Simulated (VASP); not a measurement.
Set up this calculation in VASP 6.6.1, as the native input.

* Task: single point
* Functional: PBE
* Potentials or basis: VASP PAW PBE potentials, release 64 (Ga_d, P, H)
* Cutoff: 520 eV
* k mesh: 1 × 1 × 9
* Occupations: gaussian, width 0.05 eV
* Spin: no spin polarisation
* Dipole correction: no
* Further INCAR settings: ALGO = Normal; EDIFF = 1e-06; NBANDS = 32

The structure of GaPH3 lies in POSCAR:

```
GaPH3
1.0
   13.5000000000      0.0000000000      0.0000000000
    0.0000000000     15.2000000000      0.0000000000
    0.0000000000      0.0000000000      3.9651942064
Ga P H
2 2 6
Direct
    0.5808914130      0.5417791333      0.0000000000
    0.4234868789      0.3607908444      0.5000000000
    0.5684848853      0.6318420459      0.5000000000
    0.4412744276      0.4516311801      0.0000000000
    0.6865751449      0.5007109926      0.0000000000
    0.4791365855      0.6810700354      0.5000000000
    0.6371940437      0.7027884988      0.5000000000
    0.5158475655      0.2987429250      0.5000000000
    0.3136869818      0.3280938754      0.5000000000
    0.3624942582      0.5139455402      0.0000000000
```

The input as run:

INCAR

```
ALGO = Normal
EDIFF = 1E-6
ENCUT = 520
GGA = PE
ISIF = 2
ISMEAR = 0
LASPH = True
LCHARG = False
LREAL = False
LWAVE = False
NBANDS = 32
NELM = 80
PREC = Accurate
SIGMA = 0.05
```

KPOINTS

```
k-points
0
Gamma
  1 1 9
```

Potentials or basis: VASP PAW PBE potentials, release 64 (Ga_d, P, H).

Run with:

```sh
$ cat potpaw_PBE.64/Ga_d/POTCAR potpaw_PBE.64/P/POTCAR potpaw_PBE.64/H/POTCAR > POTCAR
$ mpirun -np 1 vasp_std > vasp.out
```

Results of the run:

| Item | Value |
| --- | --- |
| Largest force | 0.068 eV/Å |
| Band gap on the k mesh | 2.82 eV |

It took 5.2 min on 1 thread of AMD EPYC 7R13 Processor (Zen 3) (shared host), peak memory 0.7 GiB.
